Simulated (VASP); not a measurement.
The system is NbTe.

```
Te Nb
1.0
     3.70297    0.00000    0.00000
    -1.85149    3.20687    0.00000
     0.00000    0.00000    3.69421
Te Nb
1 1
Cartesian
  1.8515 1.0690 0.0000
  0.0000 0.0000 1.8471
```

```yaml
Program: VASP 6.6.1
Task: relaxation of cell and atoms
Functional: revPBE
Dispersion: D3(BJ)
Potentials_or_basis: VASP PAW PBE potentials, release 64 (Te, Nb_sv)
Cutoff: 600 eV
k_mesh: 8 × 8 × 7
Occupations: fermi-dirac, width 0.05 eV
Spin: no spin polarisation
```

At the start: pressure -8.3 GPa; volume 21.93 Å³/atom.

How do energy, volume and symmetry change on relaxing?

Over 6 steps the energy falls by 44.6 meV/atom and the volume is 20.36 Å³/atom (-7.2 %); space group P-6m2 (No. 187, to 0.1 Å) before and after.

The path:
| step | energy change (eV) | largest force (eV/Å) | pressure (GPa) | volume (Å³) |
| --- | --- | --- | --- | --- |
| 1 | 0.0000 | 0.0000 | -8.31 | 43.87 |
| 2 | 0.1106 | 0.0000 | 17.64 | 37.04 |
| 3 | -0.0820 | 0.0000 | -0.19 | 40.98 |
| 4 | -0.0820 | 0.0000 | 0.03 | 40.92 |
| 5 | -0.0882 | 0.0000 | 0.00 | 40.80 |
| 6 | -0.0892 | 0.0000 | 0.03 | 40.72 |

Final structure:
```yaml
crystal:
  lattice:
    - [3.57705, 0.00000, 0.00000]
    - [-1.78853, 3.09782, 0.00000]
    - [0.00000, 0.00000, 3.67441]
  atoms:
    - { symbol: Te, position: [0.66667, 0.33333, 0.00000] }
    - { symbol: Nb, position: [0.00000, 0.00000, 0.50000] }
```

Caveat: the dispersion term is far too large for a dense solid, which distorts pressure and volume; the PAW data sets were made with another functional, which shifts forces and pressure a little; an odd number of electrons without spin polarisation forces a metal; a magnetic or distorted state may lie lower.

Timing: the revPBE+D3(BJ) cell relaxation behind this (2 atoms in its input) needed 71 s (wall time) on one MPI rank of AMD EPYC 9R45 (Zen 5). The command was `mpirun -np 1 vasp_std > vasp.out`. The host was shared, so the time is rough.
